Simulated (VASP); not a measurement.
# S in VASP: single point with LDA

Aim: the single point of S with LDA.

All numbers are computed with VASP 6.6.1; they aren't measurements. Logs are shortened: lines on timing, memory, paths and dates and some standing lists are left out, and cuts for length are marked.

### 1 The cell of the first run

The cell holds a slab with vacuum, 2 atoms: a = 11.015 Å, b = 4.123 Å, c = 4.123 Å, α = 89.04°, β = 90.00°, γ = 90.00°.

### 2 Single point, LDA

The input, INCAR:

```
  ALGO = Normal
  EDIFF = 1E-6
  ENCUT = 500
  GGA = CA
  GGA_COMPAT = F
  ISIF = 2
  ISMEAR = -1
  LASPH = T
  LCHARG = F
  LREAL = F
  LWAVE = F
  NBANDS = 13
  NELM = 120
  PREC = Accurate
  SIGMA = 0.2
```

The input, KPOINTS:

```
k-points
0
Gamma
  2 4 4
```

The input, POSCAR:

```
S
1.0
   11.0151400000      0.0000000000      0.0000000000
    0.0000000000      2.8913000000      2.9399800000
    0.0000000000     -2.8913000000      2.9399800000
S
2
Direct
    0.0977400000      0.7866800000      0.2866800000
    0.9022600000      0.2866800000      0.7866800000
```

Potentials or basis: VASP PAW LDA potentials, release 64 (S).

Command:

```
cat potpaw_LDA.64/S/POTCAR > POTCAR
mpirun -np 1 vasp_std > vasp.out
```

OUTCAR:

```text
EDIFF = 1E-6
   ENCUT = 500
   GGA = CA
   ISIF = 2
   ISMEAR = -1
   LASPH = T
   LREAL = F
   NELM = 120
   PREC = Accurate

 ion  position               nearest neighbor table
   1  0.098  0.787  0.287-
   2  0.902  0.287  0.787-

  LATTYP: Found a base centered orthorhombic cell.
 ALAT       =     5.7826000000
 B/A-ratio  =     1.0168367170
 C/A-ratio  =     1.9048766991

  Lattice vectors:

 A1 = (   0.0000000000,   2.8913000000,  -2.9399800000)
 A2 = (   0.0000000000,   2.8913000000,   2.9399800000)
 A3 = (  11.0151400000,   0.0000000000,   0.0000000000)

Analysis of symmetry for initial positions (statically):
=====================================================================
 Subroutine PRICEL returns:
 Original cell was already a primitive cell.

 Routine SETGRP: Setting up the symmetry group for a
 base centered orthorhombic supercell.

 Subroutine GETGRP returns: Found  8 space group operations
 (whereof  2 operations were pure point group operations)
 out of a pool of  8 trial point group operations.

The static configuration has the point symmetry C_2 .
 The point group associated with its full space group is D_2h.

Analysis of symmetry for dynamics (positions and initial velocities):
=====================================================================
 Subroutine PRICEL returns:
 Original cell was already a primitive cell.

 Routine SETGRP: Setting up the symmetry group for a
 base centered orthorhombic supercell.

 Subroutine GETGRP returns: Found  8 space group operations
 (whereof  2 operations were pure point group operations)
 out of a pool of  8 trial point group operations.

The dynamic configuration has the point symmetry C_2 .
 The point group associated with its full space group is D_2h.

 Subroutine INISYM returns: Found  8 space group operations
 (whereof  2 operations are pure point group operations),
 and found     1 'primitive' translations

----------------------------------------------------------------------------------------

                                     Primitive cell

  volume of cell :     187.2654

  direct lattice vectors                    reciprocal lattice vectors
    11.015140000  0.000000000  0.000000000     0.090784139  0.000000000  0.000000000
     0.000000000  2.891300000  2.939980000     0.000000000  0.172932591  0.170069184
     0.000000000 -2.891300000  2.939980000     0.000000000 -0.172932591  0.170069184

  length of vectors
    11.015140000  4.123481307  4.123481307     0.090784139  0.242547332  0.242547332

  position of ions in fractional coordinates (direct lattice)
     0.097740000  0.786680000  0.286680000
     0.902260000  0.286680000  0.786680000

  ion indices of the primitive-cell ions
   primitive index   ion index
                 1           1
                 2           2

----------------------------------------------------------------------------------------

 KPOINTS: k-points

Automatic generation of k-mesh.
 Grid dimensions read from file:
 generate k-points for:    2    4    4

 Generating k-lattice:

  Cartesian coordinates                     Fractional coordinates (reciprocal lattice)
     0.045392069  0.000000000  0.000000000     0.500000000  0.000000000  0.000000000
     0.000000000  0.043233148  0.042517296     0.000000000  0.250000000 -0.000000000
     0.000000000 -0.043233148  0.042517296     0.000000000 -0.000000000  0.250000000

  Length of vectors
     0.045392069  0.060636833  0.060636833

  Shift w.r.t. Gamma in fractional coordinates (k-lattice)
     0.000000000  0.000000000  0.000000000

 Subroutine IBZKPT returns following result:
 ===========================================

 Found     14 irreducible k-points:

 Following reciprocal coordinates:
            Coordinates               Weight
  0.000000  0.000000  0.000000      1.000000
  0.500000  0.000000  0.000000      1.000000
  0.000000  0.250000  0.000000      4.000000
  0.500000  0.250000  0.000000      4.000000
  0.000000  0.500000  0.000000      2.000000
  0.500000  0.500000  0.000000      2.000000
  0.000000  0.250000  0.250000      2.000000
  0.500000  0.250000  0.250000      2.000000
  0.000000  0.500000  0.250000      4.000000
  0.500000  0.500000  0.250000      4.000000
  0.000000 -0.250000  0.250000      2.000000
  0.500000 -0.250000  0.250000      2.000000
  0.000000  0.500000  0.500000      1.000000
  0.500000  0.500000  0.500000      1.000000
   k-points           NKPTS =     14   k-points in BZ     NKDIM =     14   number of bands    NBANDS=     13
   number of dos      NEDOS =    301   number of ions     NIONS =      2
   total plane-waves  NPLWV =  72000
   dimension x,y,z NGX =    80 NGY =   30 NGZ =   30
   dimension x,y,z NGXF=   160 NGYF=   60 NGZF=   60
   ions per type =               2
   NGX,Y,Z   is equivalent  to a cutoff of  12.07, 12.10, 12.10 a.u.
   NGXF,Y,Z  is equivalent  to a cutoff of  24.15, 24.19, 24.19 a.u.
 SYSTEM =  unknown system
   PREC   = accura    normal or accurate (medium, high low for compatibility)
   ISTART =      0    job   : 0-new  1-cont  2-samecut
   ICHARG =      2    charge: 1-file 2-atom 10-const
   ISPIN  =      1    spin polarized calculation?
   LNONCOLLINEAR =      F non collinear calculations
   LSORBIT =      F    spin-orbit coupling
   LASPH  =      T    aspherical Exc in radial PAW
   ENCUT  =  500.0 eV  36.75 Ry    6.06 a.u.  20.08  7.52  7.52*2*pi/ulx,y,z
   NELM   =    120;   NELMIN=  2; NELMDL= -5     # of ELM steps
   EDIFF  = 0.1E-05   stopping-criterion for ELM
   LREAL  =      F    real-space projection
   EDIFFG = 0.1E-04   stopping-criterion for IOM
   NSW    =      0    number of steps for IOM
   IBRION =     -1    ionic relax: 0-MD 1-quasi-New 2-CG
   NFREE  =      0    steps in history (QN), initial steepest desc. (CG)
   ISIF   =      2    stress and relaxation
   ISYM   =      2    0-nonsym 1-usesym 2-fastsym
   POTIM  = 0.5000    time-step for ionic-motion
   TEBEG  =    0.0;   TEEND  =   0.0 temperature during run
   PSTRESS=    0.0 pullay stress
   NELECT =      12.0000    total number of electrons
   NUPDOWN=      -1.0000    fix difference up-down
   EMIN   =  10.00;   EMAX   =-10.00  energy-range for DOS
   EFERMI =   0.00;   METHOD = LEGACY
   ISMEAR =    -1;   SIGMA  =   0.20  broadening in eV -4-tet -1-fermi 0-gaus
   EFERMI_NEDOS =   21; number of points for ismear=-14 and -15
   IALGO  =     38    algorithm
   IMIX   =      4    mixing-type and parameters
     AMIX     =   0.40;   BMIX     =  1.00
     AMIX_MAG =   1.60;   BMIX_MAG =  1.00
  volume/ion in A,a.u.               =      93.63       631.86
  Fermi-wavevector in a.u.,A,eV,Ry     =   0.655113  1.237984  5.839250  0.429173
  Thomas-Fermi vector in A             =   1.725885
   LORBIT       =      0    0 simple, 1 ext, 2 COOP (PROOUT), +10 PAW based schemes
   GGA     = CA    functional components
   LHFCALC =     F    Hartree Fock is set to
   AEXX    =    0.0000 exact exchange contribution
   IVDW    =     0    specifies the selected vdW correction
   LEPSILON=     F    determine dielectric tensor
   LRPA    =     F    only Hartree local field effects (RPA)
 non-spin polarized calculation
  energy-cutoff  :      500.00
  volume of cell :      187.27
 maximum number of plane-waves:      4788
   NGX = 41   NGY = 15   NGZ = 15

 number of electron      11.9999999 magnetization

 Free energy of the ion-electron system (eV)
  ---------------------------------------------------
  ext. energy  EPLUGINS =         0.00000000
  ---------------------------------------------------
  free energy    TOTEN  =        -3.21692723 eV

  energy without entropy =       -2.37765266  energy(sigma->0) =       -2.79728994

 E-fermi :  -4.6560     XC(G=0):  -3.9718

 val. band max:       -4.7587600446   @ k =   0.5000  -0.2500   0.2500
 cond. band min:      -4.5878565733   @ k =   0.0000   0.2500   0.0000
 fundamental gap:      0.1709034713
 Fermi energy:        -4.6559761641

 k-point     1 :       0.0000    0.0000    0.0000
  band No.  band energies     occupation
      1     -15.7035      2.00000
      2     -15.0862      2.00000
      3      -5.6327      1.98498
      4      -5.1170      1.81858
      5      -5.0571      1.76274
      6      -4.7809      1.30252
      7      -4.2302      0.21260
      8      -4.2191      0.20234
      9       0.9979      0.00000
     10       2.3201      0.00000
     11       2.9289      0.00000
     12       3.4631      0.00000
     13       3.5513      0.00000

 k-point     2 :       0.5000    0.0000    0.0000
  band No.  band energies     occupation
      1     -15.7035      2.00000
      2     -15.0862      2.00000
      3      -5.6321      1.98493
      4      -5.1170      1.81858
      5      -5.0571      1.76272
      6      -4.7822      1.30555
      7      -4.2302      0.21261
      8      -4.2191      0.20235
      9       1.3271      0.00000
     10       1.5499      0.00000
     11       3.0982      0.00000
     12       3.5518      0.00000
     13       4.3019      0.00000

 k-point     3 :       0.0000    0.2500    0.0000
  band No.  band energies     occupation
      1     -15.5675      2.00000
      2     -15.1211      2.00000
      3      -5.7835      1.99290
      4      -5.7286      1.99067
      5      -4.9239      1.58488
      6      -4.5879      0.83133
      7      -4.4647      0.55530
      8      -4.3023      0.29146
      9       1.7334      0.00000
     10       2.5254      0.00000
     11       3.6411      0.00000
     12       3.9041      0.00000
     13       4.5157      0.00000
[... 145 lines left out ...]
 k-point    13 :       0.0000    0.5000    0.5000
  band No.  band energies     occupation
      1     -15.1946      2.00000
      2     -15.1675      2.00000
      3      -6.1398      1.99880
      4      -6.1363      1.99878
      5      -5.0098      1.70868
      6      -4.9710      1.65696
      7      -4.7970      1.33863
      8      -4.7742      1.28734
      9       3.2187      0.00000
     10       3.2199      0.00000
     11       4.4202      0.00000
     12       4.5053      0.00000
     13       5.3635      0.00000

 k-point    14 :       0.5000    0.5000    0.5000
  band No.  band energies     occupation
      1     -15.1946      2.00000
      2     -15.1675      2.00000
      3      -6.1398      1.99880
      4      -6.1363      1.99878
      5      -5.0098      1.70871
      6      -4.9710      1.65701
      7      -4.7970      1.33875
      8      -4.7743      1.28739
      9       3.2377      0.00000
     10       3.2420      0.00000
     11       4.5449      0.00000
     12       4.6215      0.00000
     13       5.0580      0.00000

------------------------ aborting loop because EDIFF is reached ----------------------------------------

  FORCE on cell =-STRESS in cart. coord.  units (eV):
  Direction    XX          YY          ZZ          XY          YZ          ZX
  --------------------------------------------------------------------------------------
  -------------------------------------------------------------------------------------
  Total       -3.0756360     -3.7416602     -3.5127367      0.0000000      0.0000000      0.0000000
  in kB      -26.3140667    -32.0123366    -30.0537471      0.0000000      0.0000000      0.0000000
  external PRESSURE =     -29.4600501 kB  Pullay stress =       0.0000000 kB

 VOLUME and BASIS-vectors are now :
 -----------------------------------------------------------------------------
  energy-cutoff  :      500.00
  volume of cell :      187.27
      direct lattice vectors                 reciprocal lattice vectors
    11.015140000  0.000000000  0.000000000     0.090784139  0.000000000  0.000000000
     0.000000000  2.891300000  2.939980000     0.000000000  0.172932591  0.170069184
     0.000000000 -2.891300000  2.939980000     0.000000000 -0.172932591  0.170069184

 POSITION                                       TOTAL-FORCE (eV/Angst)
 -----------------------------------------------------------------------------------
      1.07662      1.44565      3.15566        -1.421429      0.000000     -0.000000
      9.93852     -1.44565      3.15566         1.421429     -0.000000      0.000000
 -----------------------------------------------------------------------------------
    total drift:                               -0.000000      0.000002     -0.000002

  FREE ENERGIE OF THE ION-ELECTRON SYSTEM (eV)
  ---------------------------------------------------
  free  energy   TOTEN  =        -3.2169272251 eV

  energy  without entropy=       -2.3776526608  energy(sigma->0) =       -2.79728994
```

Run time: 25 s. Hardware: 1 thread of Intel Xeon Platinum 8375C at 2.90GHz (Ice Lake), shared host; peak memory 0.19 GiB.

Results:

```yaml
Free_energy: -3.2169 eV
Largest_force: 1.421 eV/Å
Band_gap_on_the_k_mesh: zero (bands 6 and 7 overlap by 0.22 eV)
```

Forces in eV/Å, atoms in the order of the input:
```
S   -1.421  0.000  0.000
S    1.421  0.000  0.000
```

Caveat: the k points lie up to 0.38 Å⁻¹ apart; there is no dipole correction, which matters where the two faces differ.

The gap in the log of VASP goes by the Fermi energy; the results here count the filled bands.